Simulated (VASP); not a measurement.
# MoS2 in VASP: notebook, part 2 of 2

VASP 6.6.1. The steps go on from the part before.

## (3) Vibrations by perturbation theory, PBEsol

This run uses another cell than the first one.

Input file INCAR:

```
PREC = Accurate
ENCUT = 520
EDIFF = 1E-8
ISMEAR = 0
SIGMA = 0.01
LREAL = F
LASPH = T
NELM = 80
ALGO = Normal
ISIF = 2
LWAVE = F
LCHARG = F
GGA = PS
IBRION = 8
NSW = 1
```

Input file KPOINTS:

```
Automatic mesh
0
Gamma
  12 12 1
```

Input file POSCAR:

```
MoS2
1.0
    3.1248195005      0.0000000000      0.0000000000
   -1.5624097502      2.7061730697      0.0000000000
    0.0000000000      0.0000000000     18.1200000000
S Mo
2 1
Direct
    0.3333333333      0.6666666667      0.4136931455
    0.3333333333      0.6666666667      0.5863068545
    0.6666666667      0.3333333333      0.5000000000
```

Potentials or basis: VASP PAW PBE potentials, release 64 (S, Mo_sv).

Run with:

```bash
> cat potpaw_PBE.64/S/POTCAR potpaw_PBE.64/Mo_sv/POTCAR > POTCAR
> mpirun -np 1 vasp_std > vasp.out
```

OUTCAR:

```text
PREC = Accurate
   ENCUT = 520
   EDIFF = 1E-8
   ISMEAR = 0
   LREAL = F
   LASPH = T
   NELM = 80
   ISIF = 2
   GGA = PS
   IBRION = 8
   NSW = 1

 ion  position               nearest neighbor table
   1  0.333  0.667  0.414-   3 2.39   3 2.39   3 2.39
   2  0.333  0.667  0.586-   3 2.39   3 2.39   3 2.39
   3  0.667  0.333  0.500-   1 2.39   2 2.39   1 2.39   2 2.39   1 2.39   2 2.39

  LATTYP: Found a hexagonal cell.
 ALAT       =     3.1248195005
 C/A-ratio  =     5.7987349340

  Lattice vectors:

 A1 = (   3.1248195005,   0.0000000000,   0.0000000000)
 A2 = (  -1.5624097502,   2.7061730697,   0.0000000000)
 A3 = (   0.0000000000,   0.0000000000,  18.1200000000)

Analysis of symmetry for initial positions (statically):
=====================================================================
 Subroutine PRICEL returns:
 Original cell was already a primitive cell.

 Routine SETGRP: Setting up the symmetry group for a
 hexagonal supercell.

 Subroutine GETGRP returns: Found 12 space group operations
 (whereof 12 operations were pure point group operations)
 out of a pool of 24 trial point group operations.

The static configuration has the point symmetry D_3h.

Analysis of symmetry for dynamics (positions and initial velocities):
=====================================================================
 Subroutine PRICEL returns:
 Original cell was already a primitive cell.

 Routine SETGRP: Setting up the symmetry group for a
 hexagonal supercell.

 Subroutine GETGRP returns: Found 12 space group operations
 (whereof 12 operations were pure point group operations)
 out of a pool of 24 trial point group operations.

The dynamic configuration has the point symmetry D_3h.

 Subroutine INISYM returns: Found 12 space group operations
 (whereof 12 operations are pure point group operations),
 and found     1 'primitive' translations

----------------------------------------------------------------------------------------

                                     Primitive cell

  volume of cell :     153.2282

  direct lattice vectors                    reciprocal lattice vectors
     3.124819501  0.000000000  0.000000000     0.320018484  0.184762758  0.000000000
    -1.562409750  2.706173070  0.000000000     0.000000000  0.369525516  0.000000000
     0.000000000  0.000000000 18.120000000     0.000000000  0.000000000  0.055187638

  length of vectors
     3.124819501  3.124819500 18.120000000     0.369525516  0.369525516  0.055187638

[... 501 lines left out ...]
      6     -13.3733      2.00000
[... 9 lines left out ...]
     16       2.2566      0.00000
     17       3.7217      0.00000

------------------------ aborting loop because EDIFF is reached ----------------------------------------

  FORCE on cell =-STRESS in cart. coord.  units (eV):
  Direction    XX          YY          ZZ          XY          YZ          ZX
  --------------------------------------------------------------------------------------
  -------------------------------------------------------------------------------------
  Total        0.4686024      0.4686024     -0.0185745      0.0000000     -0.0000000      0.0000000
  in kB        4.8997775      4.8997775     -0.1942183      0.0000000     -0.0000000      0.0000000
  external PRESSURE =       3.2017789 kB  Pullay stress =       0.0000000 kB

 VOLUME and BASIS-vectors are now :
 -----------------------------------------------------------------------------
  energy-cutoff  :      520.00
  volume of cell :      153.23
      direct lattice vectors                 reciprocal lattice vectors
     3.124819501  0.000000000  0.000000000     0.320018484  0.184762758  0.000000000
    -1.562409750  2.706173070  0.000000000     0.000000000  0.369525516  0.000000000
     0.000000000  0.000000000 18.120000000     0.000000000  0.000000000  0.055187638

 POSITION                                       TOTAL-FORCE (eV/Angst)
 -----------------------------------------------------------------------------------
     -0.00000      1.80412      7.49612        -0.000000      0.000000     -0.001528
     -0.00000      1.80412     10.62388         0.000000     -0.000000      0.001528
      1.56241      0.90206      9.06000         0.000000      0.000000      0.000000
 -----------------------------------------------------------------------------------
    total drift:                               -0.000000      0.000000      0.000000

  FREE ENERGIE OF THE ION-ELECTRON SYSTEM (eV)
  ---------------------------------------------------
  free  energy   TOTEN  =       -23.4225363247 eV

  energy  without entropy=      -23.4225363247  energy(sigma->0) =      -23.42253632

[... ionic steps 2 to 9 ...]

--------------------------------------- Ionic step       10  -------------------------------------------

------------------------ aborting loop because EDIFF is reached ----------------------------------------

[... ionic steps 11 to 11 ...]

--------------------------------------- Ionic step       12  -------------------------------------------

 Free energy of the ion-electron system (eV)
  ---------------------------------------------------
  ---------------------------------------------------
  free energy    TOTEN  =        -0.75444969 eV

  energy without entropy =       -0.75444969

------------------------ aborting loop because EDIFF is reached ----------------------------------------

 INTERNAL STRAIN TENSOR  FOR ION    3  DIRECTION 3   (eV/Angst):
 -----------------------------------------------------------------------------
     0.00002 -0.00000  0.00000
    -0.00000  0.00002 -0.00000
     0.00000  0.00000  0.00002

 INTERNAL STRAIN TENSOR FOR ION    3 for displacements in x,y,z  (eV/Angst):
          X           Y           Z          XY          YZ          ZX
  --------------------------------------------------------------------------------
  x     0.00000    -0.00000    -0.00000     6.36596     0.00000     0.00000
  y     6.36596    -6.36596    -0.00000    -0.00000     0.00000     0.00000
  z     0.00000     0.00000     0.00000     0.00000     0.00000    -0.00000

 SECOND DERIVATIVES (NOT SYMMETRIZED)
 ------------------------------------
               1X          1Y          1Z          2X          2Y          2Z          3X          3Y          3Z
  1X   -10.171445   -0.000000    0.000000   -0.488735   -0.000000    0.000000   10.660180    0.000000   -0.000000
  1Y    -0.000000  -10.171445    0.000000   -0.000000   -0.488735   -0.000000    0.000000   10.660180    0.000000
  1Z    -0.000000    0.000000  -17.718601   -0.000000   -0.000000    1.812944   -0.000000   -0.000000   15.905658
  2X    -0.488735   -0.000000    0.000000  -10.171445   -0.000000    0.000000   10.660180    0.000000    0.000000
  2Y    -0.000000   -0.488735    0.000000   -0.000000  -10.171445    0.000000    0.000000   10.660180   -0.000000
  2Z     0.000000    0.000000    1.812944    0.000000    0.000000  -17.718601   -0.000000    0.000000   15.905658
  3X    10.677167    0.000000    0.000000   10.677167    0.000000   -0.000000  -21.354333   -0.000000    0.000000
  3Y     0.000000   10.677167    0.000000    0.000000   10.677167   -0.000000   -0.000000  -21.354333    0.000000
  3Z     0.000000    0.000000   15.892783   -0.000000    0.000000   15.892783    0.000000   -0.000000  -31.785567

 Eigenvectors and eigenvalues of the dynamical matrix
 ----------------------------------------------------

   1 f  =   14.219737 THz    89.345241 2PiTHz  474.319361 cm-1    58.808079 meV
             X         Y         Z           dx          dy          dz
     -0.000000  1.804115  7.496120     0.000000   -0.000000   -0.547517
     -0.000000  1.804115 10.623880     0.000000   -0.000000   -0.547517
      1.562410  0.902058  9.060000    -0.000000    0.000000    0.632811
[... 43 lines left out ...]
   9 f/i=    0.004544 THz     0.028553 2PiTHz    0.151585 cm-1     0.018794 meV
             X         Y         Z           dx          dy          dz
     -0.000000  1.804115  7.496120    -0.414610    0.169150    0.000000
     -0.000000  1.804115 10.623880    -0.414610    0.169150    0.000000
      1.562410  0.902058  9.060000    -0.716592    0.292351    0.000000

--------------------------------------------------------------------------------------------------------

 ELASTIC MODULI CONTR FROM IONIC RELAXATION (kBar)
 Direction    XX          YY          ZZ          XY          YZ          ZX
 --------------------------------------------------------------------------------
 XX        -144.2938   -102.8459   -351.4145     -0.0000      0.0000      0.0000
 YY        -102.8459   -144.2938   -351.4145     -0.0000      0.0000      0.0000
 ZZ        -351.4145   -351.4145   -999.3714     -0.0000      0.0000      0.0000
 XY          -0.0000     -0.0000     -0.0000    -20.7239      0.0000      0.0000
 YZ           0.0000      0.0000      0.0000      0.0000   -529.4500     -0.0000
 ZX           0.0000      0.0000      0.0000      0.0000     -0.0000   -424.2128
 --------------------------------------------------------------------------------
```

stdout:

```text
POSCAR found type information on POSCAR S Mo
 POSCAR found :  2 types and       3 ions
 scaLAPACK will be used
 -----------------------------------------------------------------------------
|                                                                             |
|                                                                             |
|     You enforced a specific xc type in the INCAR file but a different       |
|     I HOPE YOU KNOW WHAT YOU ARE DOING!                                     |
|                                                                             |
 -----------------------------------------------------------------------------

 LDA part: xc-table for (Slater+PW92), standard interpolation
 POSCAR, INCAR and KPOINTS ok, starting setup
 FFT: planning ... GRIDC
 FFT: planning ... GRID_SOFT
 FFT: planning ... GRID
 WAVECAR not read
 entering main loop
 Linear response reoptimize wavefunctions to high precision
 Linear response DOF=           4
 Linear response progress:
 first order change of Fermi-energy   0.94632E-04
 force on displaced ion       1 direction 1 : -10.171   0.001  -0.000
 Linear response progress:
 first order change of Fermi-energy   0.13377E+01
 force on displaced ion       1 direction 3 :   0.000  -0.000 -17.719
 Linear response progress:
 first order change of Fermi-energy  -0.27900E-03
 force on displaced ion       3 direction 1 : -21.354   0.003   0.000
 Linear response progress:
 first order change of Fermi-energy   0.38877E-06
 force on displaced ion       3 direction 3 :  -0.000  -0.000 -31.786
 Linear response finished
```

Wall time 27 min (1 thread of Intel Xeon 8259CL, shared host); peak memory 0.59 GiB.

What came out:

| Property | Result |
| --- | --- |
| Highest phonon frequency at Γ, LO-TO splitting left out | 474 cm⁻¹ |

Phonon frequencies in cm⁻¹ (negative: imaginary):
| q point | frequencies |
| --- | --- |
| (0.000, 0.000, 0.000) | 0 0 0 287 287 388 388 407 474 |

Caveat: the PAW data sets were made with another functional, which shifts forces and pressure a little.
